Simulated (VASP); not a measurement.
# Sc (P6_3/mmc) in VASP: a series of runs

Runs on Sc. Level: PBEsol. Tasks: relaxation of cell and atoms.

All numbers are computed with VASP 6.6.1; they aren't measurements. Logs are shortened: lines on timing, memory, paths and dates and some standing lists are left out, and cuts for length are marked.

### Step 1. The cell of the first run

It takes space group P6_3/mmc (No. 194, hexagonal). Conventional cell: a = 3.275 Å, b = 3.275 Å, c = 5.106 Å, α = 90.00°, β = 90.00°, γ = 120.00°. Sc (site symmetry -6m2) has 12 Sc at 3.18 to 3.28 Å within 4.2 Å.

### Step 2. Relaxation of cell and atoms, PBEsol, target pressure 4 GPa, at which the enthalpy is minimised

File INCAR:

```
SYSTEM = Sc
PREC = Accurate
ENCUT = 600
EDIFF = 1E-6
ISMEAR = -1
SIGMA = 0.1
LREAL = .False.
LASPH = .True.
NELM = 60
ALGO = Normal
ISIF = 3
LWAVE = .False.
LCHARG = .False.
GGA = PS
IBRION = 2
NSW = 100
EDIFFG = -0.002
PSTRESS = 40.0
```

File KPOINTS:

```
regular mesh
0
Gamma
  16 16 10
  0 0 0
```

File POSCAR:

```
Sc
1.0
    3.2753515856      0.0000000000      0.0000000000
   -1.6376757928      2.8365376795      0.0000000000
    0.0000000000      0.0000000000      5.1058059260
Sc
2
Direct
    0.3333333333      0.6666666667      0.2500000000
    0.6666666667      0.3333333333      0.7500000000
```

Potentials or basis: VASP PAW PBE potentials, release 64 (Sc_sv).

Command:

```
cat potpaw_PBE.64/Sc_sv/POTCAR > POTCAR
mpirun -np 1 vasp_std > vasp.out
```

OUTCAR:

```text
SYSTEM = Sc
   PREC = Accurate
   ENCUT = 600
   EDIFF = 1E-6
   ISMEAR = -1
   LREAL = .False.
   LASPH = .True.
   NELM = 60
   ISIF = 3
   GGA = PS
   IBRION = 2
   NSW = 100
   EDIFFG = -0.002
   PSTRESS = 40.0

 ion  position               nearest neighbor table
   1  0.333  0.667  0.250-   2 3.18   2 3.18   2 3.18   2 3.18   2 3.18   2 3.18
   2  0.667  0.333  0.750-   1 3.18   1 3.18   1 3.18   1 3.18   1 3.18   1 3.18

  LATTYP: Found a hexagonal cell.
 ALAT       =     3.2753515856
 C/A-ratio  =     1.5588573601

  Lattice vectors:

 A1 = (   3.2753515856,   0.0000000000,   0.0000000000)
 A2 = (  -1.6376757928,   2.8365376795,   0.0000000000)
 A3 = (   0.0000000000,   0.0000000000,   5.1058059260)

Analysis of symmetry for initial positions (statically):
=====================================================================
 Subroutine PRICEL returns:
 Original cell was already a primitive cell.

 Routine SETGRP: Setting up the symmetry group for a
 hexagonal supercell.

 Subroutine GETGRP returns: Found 24 space group operations
 (whereof 12 operations were pure point group operations)
 out of a pool of 24 trial point group operations.

The static configuration has the point symmetry D_3d.
 The point group associated with its full space group is D_6h.

Analysis of symmetry for dynamics (positions and initial velocities):
=====================================================================
 Subroutine PRICEL returns:
 Original cell was already a primitive cell.

 Routine SETGRP: Setting up the symmetry group for a
 hexagonal supercell.

 Subroutine GETGRP returns: Found 24 space group operations
 (whereof 12 operations were pure point group operations)
 out of a pool of 24 trial point group operations.

The dynamic configuration has the point symmetry D_3d.
 The point group associated with its full space group is D_6h.

 Subroutine INISYM returns: Found 24 space group operations
 (whereof 12 operations are pure point group operations),
 and found     1 'primitive' translations

----------------------------------------------------------------------------------------

                                     Primitive cell

  volume of cell :      47.4363

  direct lattice vectors                    reciprocal lattice vectors
     3.275351586  0.000000000  0.000000000     0.305310735  0.176271235  0.000000000
[... 110 lines left out ...]
   LORBIT       =      0    0 simple, 1 ext, 2 COOP (PROOUT), +10 PAW based schemes
   GGA     = PS    functional components
   LHFCALC =     F    Hartree Fock is set to
   AEXX    =    0.0000 exact exchange contribution
   IVDW    =     0    specifies the selected vdW correction
   LEPSILON=     F    determine dielectric tensor
   LRPA    =     F    only Hartree local field effects (RPA)
 conjugate gradient relaxation of ions
 non-spin polarized calculation
  energy-cutoff  :      600.00
  volume of cell :       47.44
 maximum number of plane-waves:      1640
 NGX is ok and might be reduce to    28

--------------------------------------- Ionic step        1  -------------------------------------------

 number of electron      21.9999998 magnetization

 Free energy of the ion-electron system (eV)
  ---------------------------------------------------
  ext. energy  EPLUGINS =         0.00000000
  ---------------------------------------------------
  free energy    TOTEN  =       -13.27486017 eV

  energy without entropy =      -13.15433750  energy(sigma->0) =      -13.21459883

------------------------ aborting loop because EDIFF is reached ----------------------------------------

  FORCE on cell =-STRESS in cart. coord.  units (eV):
  Direction    XX          YY          ZZ          XY          YZ          ZX
  --------------------------------------------------------------------------------------
  -------------------------------------------------------------------------------------
  Total        0.0167760      0.0167760      0.0120310      0.0000000     -0.0000000     -0.0000000
  in kB        0.5666161      0.5666161      0.4063524      0.0000000     -0.0000000     -0.0000000
  external PRESSURE =     -39.4868052 kB  Pullay stress =      40.0000000 kB
[... 97 lines left out ...]
  energy  without entropy=      -13.1256308741  energy(sigma->0) =      -13.18281652

  enthalpy is  TOTEN    =       -12.1272682740 eV   P V=        1.1127339000

[... ionic steps 4 to 16 ...]

--------------------------------------- Ionic step       17  -------------------------------------------

 number of electron      22.0000004 magnetization

------------------------ aborting loop because EDIFF is reached ----------------------------------------
[... 71 lines left out ...]
--------------------------------------- Ionic step       19  -------------------------------------------

 number of electron      22.0000004 magnetization

 Free energy of the ion-electron system (eV)
  ---------------------------------------------------
  ext. energy  EPLUGINS =         0.00000000
  ---------------------------------------------------
  free energy    TOTEN  =       -13.24001898 eV

  energy without entropy =      -13.12606779  energy(sigma->0) =      -13.18304339

 E-fermi :   4.1763     XC(G=0): -10.4099

 val. band max:        4.1756745183   @ k =   0.1250   0.1250   0.1000
 cond. band min:       4.1776382721   @ k =   0.1875   0.0625   0.0000
 fundamental gap:      0.0019637538
 Fermi energy:         4.1762834346

 k-point     1 :       0.0000    0.0000    0.0000
  band No.  band energies     occupation
      1     -44.7650      2.00000
      2     -44.6531      2.00000
      3     -23.7929      2.00000
      4     -23.2976      2.00000
      5     -23.2976      2.00000
      6     -23.2043      2.00000
      7     -23.2043      2.00000
      8     -23.1723      2.00000
      9      -1.1325      2.00000
     10       2.3939      2.00000
     11       5.0725      0.00026
     12       5.8875      0.00000
     13       5.8875      0.00000
     14       6.1987      0.00000
[... 401 lines left out ...]
      2     -44.6386      2.00000
      3     -23.5788      2.00000
      4     -23.5726      2.00000
      5     -23.5307      2.00000
      6     -23.4035      2.00000
      7     -23.3048      2.00000
      8     -23.2951      2.00000
      9       1.7258      2.00000
     10       3.6279      1.99173
     11       3.7064      1.98194
     12       3.9153      1.86294
     13       5.3772      0.00001
     14       5.8726      0.00000
     15       5.9504      0.00000

 [... further k-points ...]
[... 5 lines left out ...]
  --------------------------------------------------------------------------------------
  -------------------------------------------------------------------------------------
  Total        1.1108698      1.1108698      1.1123158     -0.0000000      0.0000000      0.0000000
  in kB       39.9342850     39.9342850     39.9862672     -0.0000000      0.0000000      0.0000000
  external PRESSURE =      -0.0483876 kB  Pullay stress =      40.0000000 kB
[... 21 lines left out ...]
  energy  without entropy=      -13.1260677911  energy(sigma->0) =      -13.18304339

  enthalpy is  TOTEN    =       -12.1273211837 eV   P V=        1.1126978006

 reached required accuracy - stopping structural energy minimisation
```

CONTCAR:

```text
Sc
   1.00000000000000
     3.2109216139818284    0.0000000000000000    0.0000000000000000
    -1.6054608069909142    2.7807396873215162   -0.0000000000000000
    -0.0000000000000000   -0.0000000000000000    4.9915770794881125
  Sc
     2
Direct
     0.3333333332999970    0.6666666667000030    0.2500000000000000
     0.6666666667000030    0.3333333332999970    0.7500000000000000

  0.00000000E+00  0.00000000E+00  0.00000000E+00
  0.00000000E+00  0.00000000E+00  0.00000000E+00
```

It took 6.4 min on 1 thread of Intel Xeon 6975P-C (Granite Rapids), shared host; peak memory 0.29 GiB.

Results:

```
Free energy                                                : -13.2400 eV
Relaxed volume                                             : 22.28 Å³/atom
Relaxed cell                                               : a = 3.211 Å, b = 3.211 Å, c = 4.992 Å, α = 90.00°, β = 90.00°, γ = 120.00°
Space group after relaxing (to 0.1 Å)                      : P6_3/mmc (No. 194)
Energy change on relaxing (the run minimises the enthalpy) : +17.4 meV/atom
Ionic steps                                                : 19
Pressure after relaxing                                    : 4.0 GPa
Band gap on the k mesh                                     : zero (bands 11 and 12 overlap by 1.66 eV)
```

The path:
| step | energy change (eV) | largest force (eV/Å) | pressure (GPa) | volume (Å³) |
| --- | --- | --- | --- | --- |
| 1 | 0.0000 | 0.0000 | 0.05 | 47.44 |
| 2 | 0.0661 | 0.0000 | 5.69 | 43.54 |
| 3 | 0.0349 | 0.0000 | 3.99 | 44.57 |
| 4 | 0.0363 | 0.0000 | 4.03 | 44.51 |
| 5 | 0.0363 | 0.0000 | 4.09 | 44.51 |
| 6 | 0.0363 | 0.0000 | 4.09 | 44.51 |
| 7 | 0.0341 | 0.0000 | 3.94 | 44.60 |
| 8 | 0.0351 | 0.0000 | 3.98 | 44.56 |
| 9 | 0.0354 | 0.0000 | 4.02 | 44.55 |
| 10 | 0.0354 | 0.0000 | 4.06 | 44.55 |
| 11 | 0.0352 | 0.0000 | 4.03 | 44.55 |
| 12 | 0.0352 | 0.0000 | 4.03 | 44.55 |
| 13 | 0.0349 | 0.0000 | 4.01 | 44.57 |
| 14 | 0.0345 | 0.0000 | 3.99 | 44.58 |
| 15 | 0.0346 | 0.0000 | 3.98 | 44.58 |
| 16 | 0.0348 | 0.0000 | 3.99 | 44.57 |
| 17 | 0.0348 | 0.0000 | 3.98 | 44.57 |
| 18 | 0.0348 | 0.0000 | 3.99 | 44.57 |
| 19 | 0.0348 | 0.0000 | 4.00 | 44.57 |

Final structure:
```xyz
2
Lattice="3.2109 0.0000 0.0000 -1.6055 2.7807 0.0000 0.0000 0.0000 4.9916" Properties=species:S:1:pos:R:3 pbc="T T T"
Sc    0.0000    1.8538    1.2479
Sc    1.6055    0.9269    3.7437
```

Levels at points of the mesh, in eV from the Fermi level:
```
           k point  band 8  band 9  band 10  band 11  band 12  band 13  band 14  band 15
(0.00, 0.00, 0.00)  -27.35   -5.31    -1.78     0.90     1.71     1.71     2.02     2.24
(0.50, 0.00, 0.00)  -27.43   -1.66    -1.19    -0.81    -0.27     1.41     1.45     2.07
(0.00, 0.00, 0.50)  -27.43   -3.64    -3.64     1.05     1.05     1.61     1.61     1.61
(0.50, 0.00, 0.50)  -27.50   -1.62    -1.62     0.09     0.09     1.50     1.50     2.60
```

Caveat: the cell is relaxed towards a set pressure, so the run minimises the enthalpy, not the energy; the PAW data sets were made with another functional, which shifts forces and pressure a little.

### Step 3. Relaxation of cell and atoms, PBEsol, target pressure 7 GPa, at which the enthalpy is minimised

File INCAR:

```
SYSTEM = Sc
PREC = Accurate ; ENCUT = 600
EDIFF = 1E-6 ; ISMEAR = -1
SIGMA = 0.1 ; LREAL = .FALSE.
LASPH = .TRUE. ; NELM = 100
ALGO = Normal ; ISIF = 3
LWAVE = .FALSE. ; LCHARG = .FALSE.
GGA = PS ; IBRION = 2
NSW = 100 ; EDIFFG = -0.002
PSTRESS = 70.0
```

File KPOINTS:

```
regular mesh
0
G
  16 16 10
  0 0 0
```

POSCAR is that of step 2.

Potentials or basis: VASP PAW PBE potentials, release 64 (Sc_sv).

Command:

```
cat potpaw_PBE.64/Sc_sv/POTCAR > POTCAR
mpirun -np 1 vasp_std > vasp.out
```

It took 5.2 min on 1 thread of Intel Xeon 6975P-C (Granite Rapids), shared host; peak memory 0.3 GiB.

The run converged. Its results:

| Property | Result |
| --- | --- |
| Free energy | -13.1792 eV |
| Relaxed volume | 21.39 Å³/atom |
| Relaxed cell | a = 3.169 Å, b = 3.169 Å, c = 4.919 Å, α = 90.00°, β = 90.00°, γ = 120.00° |
| Space group after relaxing (to 0.1 Å) | P6_3/mmc (No. 194) |
| Energy change on relaxing (the run minimises the enthalpy) | +47.8 meV/atom |
| Ionic steps | 13 |
| Pressure after relaxing | 7.0 GPa |
| Band gap on the k mesh | zero (bands 11 and 12 overlap by 1.69 eV) |

Step by step:
| step | energy change (eV) | largest force (eV/Å) | pressure (GPa) | volume (Å³) |
| --- | --- | --- | --- | --- |
| 1 | 0.0000 | 0.0000 | 0.05 | 47.44 |
| 2 | 0.2124 | 0.0000 | 11.17 | 40.72 |
| 3 | 0.0952 | 0.0000 | 6.97 | 42.80 |
| 4 | 0.0992 | 0.0000 | 7.16 | 42.71 |
| 5 | 0.0937 | 0.0000 | 6.92 | 42.83 |
| 6 | 0.0937 | 0.0000 | 6.93 | 42.83 |
| 7 | 0.0953 | 0.0000 | 6.98 | 42.79 |
| 8 | 0.0961 | 0.0000 | 7.01 | 42.78 |
| 9 | 0.0963 | 0.0000 | 7.03 | 42.77 |
| 10 | 0.0962 | 0.0000 | 7.06 | 42.77 |
| 11 | 0.0939 | 0.0000 | 6.94 | 42.83 |
| 12 | 0.0954 | 0.0000 | 6.96 | 42.79 |
| 13 | 0.0957 | 0.0000 | 7.00 | 42.79 |

Final structure:
```
Sc
1.0
     3.16924    0.00000    0.00000
    -1.58462    2.74464    0.00000
     0.00000    0.00000    4.91871
Sc
2
Direct
  0.33333 0.66667 0.25000
  0.66667 0.33333 0.75000
```

Levels at points of the mesh, in eV from the Fermi level:
| k point | band 7 | band 8 | band 9 | band 10 | band 11 | band 12 | band 13 | band 14 | band 15 |
| --- | --- | --- | --- | --- | --- | --- | --- | --- | --- |
| (0.00, 0.00, 0.00) | -27.25 | -27.21 | -5.37 | -1.84 | 1.04 | 1.76 | 1.76 | 2.10 | 2.31 |
| (0.50, 0.00, 0.00) | -27.39 | -27.31 | -1.68 | -1.26 | -0.88 | -0.22 | 1.44 | 1.53 | 2.17 |
| (0.00, 0.00, 0.50) | -27.30 | -27.30 | -3.64 | -3.64 | 1.08 | 1.08 | 1.65 | 1.65 | 1.65 |
| (0.50, 0.00, 0.50) | -27.38 | -27.38 | -1.69 | -1.69 | 0.10 | 0.10 | 1.60 | 1.60 | 2.70 |

Caveat: the cell is relaxed towards a set pressure, so the run minimises the enthalpy, not the energy; the PAW data sets were made with another functional, which shifts forces and pressure a little.

### Step 4. Relaxation of cell and atoms, PBEsol, target pressure 10 GPa, at which the enthalpy is minimised

File INCAR:

```
SYSTEM = Sc
ALGO = Normal
EDIFF = 1E-6
EDIFFG = -0.002
ENCUT = 600
GGA = PS
IBRION = 2
ISIF = 3
ISMEAR = -1
LASPH = .True.
LCHARG = .False.
LREAL = .False.
LWAVE = .False.
NELM = 60
NSW = 100
PREC = Accurate
PSTRESS = 100.0
SIGMA = 0.1
```

File KPOINTS:

```
k-points
0
Gamma
  16 16 10
  0 0 0
```

POSCAR is that of step 3.

Command:

```
cat potpaw_PBE.64/Sc_sv/POTCAR > POTCAR
mpirun -np 1 vasp_std > vasp.out
```

Wall time 19 min (1 thread of Oxide Virtual Turin-like, shared host); peak memory 0.26 GiB.

The run converged. Its results:

```
Free energy                                                : -13.0976 eV
Relaxed volume                                             : 20.62 Å³/atom
Relaxed cell                                               : a = 3.133 Å, b = 3.133 Å, c = 4.854 Å, α = 90.00°, β = 90.00°, γ = 120.00°
Space group after relaxing (to 0.1 Å)                      : P6_3/mmc (No. 194)
Energy change on relaxing (the run minimises the enthalpy) : +88.6 meV/atom
Ionic steps                                                : 8
Pressure after relaxing                                    : 10.0 GPa
Band gap on the k mesh                                     : zero (bands 11 and 12 overlap by 1.79 eV)
```

The path:
```
step  energy change (eV)  largest force (eV/Å)  pressure (GPa)  volume (Å³)
   1              0.0000                0.0000            0.05        47.44
   2              0.4543                0.0000           17.86        38.03
   3              0.1749                0.0000            9.95        41.29
   4              0.1822                0.0000           10.21        41.17
   5              0.1729                0.0000            9.89        41.32
   6              0.1730                0.0000            9.86        41.31
   7              0.1761                0.0000            9.98        41.26
   8              0.1772                0.0000           10.01        41.25
```

Final structure:
```
Sc
1.0
     3.13252    0.00000    0.00000
    -1.56626    2.71284    0.00000
     0.00000    0.00000    4.85358
Sc
2
Direct
  0.33333 0.66667 0.25000
  0.66667 0.33333 0.75000
```

Levels at points of the mesh, in eV from the Fermi level:
```
           k point  band 7  band 8  band 9  band 10  band 11  band 12  band 13  band 14  band 15
(0.00, 0.00, 0.00)  -27.12  -27.08   -5.42    -1.90     1.18     1.79     1.79     2.17     2.38
(0.50, 0.00, 0.00)  -27.29  -27.19   -1.69    -1.33    -0.93    -0.17     1.46     1.60     2.25
(0.00, 0.00, 0.50)  -27.18  -27.18   -3.64    -3.64     1.11     1.11     1.68     1.68     1.68
(0.50, 0.00, 0.50)  -27.27  -27.27   -1.75    -1.75     0.10     0.10     1.71     1.71     2.78
```

Caveat: the cell is relaxed towards a set pressure, so the run minimises the enthalpy, not the energy; the PAW data sets were made with another functional, which shifts forces and pressure a little.

### Step 5. Relaxation of cell and atoms, PBEsol, target pressure 15 GPa, at which the enthalpy is minimised

File INCAR:

```
ALGO = Normal
EDIFF = 1E-7
EDIFFG = -0.002
ENCUT = 600
GGA = PS
IBRION = 2
ISIF = 3
ISMEAR = -1
LASPH = True
LCHARG = False
LREAL = False
LWAVE = False
NELM = 60
NSW = 100
PREC = Accurate
PSTRESS = 150.0
SIGMA = 0.1
```

File KPOINTS:

```
k-points
0
Gamma
  16 16 10
```

POSCAR is that of step 4.

Command:

```
cat potpaw_PBE.64/Sc_sv/POTCAR > POTCAR
mpirun -np 1 vasp_std > vasp.out
```

Run time: 27 min. Hardware: 1 thread of Oxide Virtual Turin-like, shared host; peak memory 0.26 GiB.

It converged, with:

| Item | Value |
| --- | --- |
| Free energy | -12.9314 eV |
| Relaxed volume | 19.55 Å³/atom |
| Relaxed cell | a = 3.079 Å, b = 3.079 Å, c = 4.764 Å, α = 90.00°, β = 90.00°, γ = 120.00° |
| Space group after relaxing (to 0.1 Å) | P6_3/mmc (No. 194) |
| Energy change on relaxing (the run minimises the enthalpy) | +171.7 meV/atom |
| Ionic steps | 8 |
| Pressure after relaxing | 15.0 GPa |
| Band gap on the k mesh | zero (bands 11 and 12 overlap by 2.01 eV) |

The path:
| step | energy change (eV) | largest force (eV/Å) | pressure (GPa) | volume (Å³) |
| --- | --- | --- | --- | --- |
| 1 | 0.0000 | 0.0000 | 0.06 | 47.44 |
| 2 | 1.0998 | 0.0000 | 32.16 | 33.82 |
| 3 | 0.3340 | 0.0000 | 14.74 | 39.21 |
| 4 | 0.3483 | 0.0000 | 15.13 | 39.06 |
| 5 | 0.3484 | 0.0000 | 15.13 | 39.05 |
| 6 | 0.3487 | 0.0000 | 15.14 | 39.05 |
| 7 | 0.3387 | 0.0000 | 14.87 | 39.16 |
| 8 | 0.3434 | 0.0000 | 15.00 | 39.10 |

Final structure:
```yaml
crystal:
  lattice:
    - [3.07862, 0.00000, 0.00000]
    - [-1.53931, 2.66616, 0.00000]
    - [0.00000, 0.00000, 4.76414]
  atoms:
    - { symbol: Sc, position: [0.33333, 0.66667, 0.25000] }
    - { symbol: Sc, position: [0.66667, 0.33333, 0.75000] }
```

Levels at points of the mesh, in eV from the Fermi level:
| k point | band 7 | band 8 | band 9 | band 10 | band 11 | band 12 | band 13 | band 14 | band 15 |
| --- | --- | --- | --- | --- | --- | --- | --- | --- | --- |
| (0.00, 0.00, 0.00) | -26.95 | -26.89 | -5.48 | -1.99 | 1.40 | 1.84 | 1.84 | 2.25 | 2.48 |
| (0.50, 0.00, 0.00) | -27.14 | -27.02 | -1.70 | -1.45 | -1.03 | -0.08 | 1.48 | 1.70 | 2.37 |
| (0.00, 0.00, 0.50) | -27.02 | -27.02 | -3.63 | -3.63 | 1.15 | 1.15 | 1.72 | 1.72 | 1.72 |
| (0.50, 0.00, 0.50) | -27.12 | -27.12 | -1.84 | -1.84 | 0.09 | 0.09 | 1.89 | 1.89 | 2.90 |

Caveat: the cell is relaxed towards a set pressure, so the run minimises the enthalpy, not the energy; the volume moved by over 15 % at a fixed basis, so the end points are rough; the PAW data sets were made with another functional, which shifts forces and pressure a little.

### Step 6. The runs side by side

```csv
cell,gap on the mesh (eV),pressure (GPa)
relaxed to 4 GPa,none,4.0
relaxed to 7 GPa,none,7.0
relaxed to 10 GPa,none,10.0
relaxed to 15 GPa,none,15.0
```

Alike in all rows: task relaxation of cell and atoms; level PBEsol; potentials or basis VASP PAW PBE potentials, release 64 (Sc_sv); no spin polarisation; k mesh 16 × 16 × 10; cutoff (eV) 600; smearing fermi-dirac 0.1 eV.

Caveats: the cell is relaxed towards a set pressure, so the run minimises the enthalpy, not the energy; the PAW data sets were made with another functional, which shifts forces and pressure a little; the volume moved by over 15 % at a fixed basis, so the end points are rough (at least some runs).

Absolute energies hang on the potentials; compare differences alone.
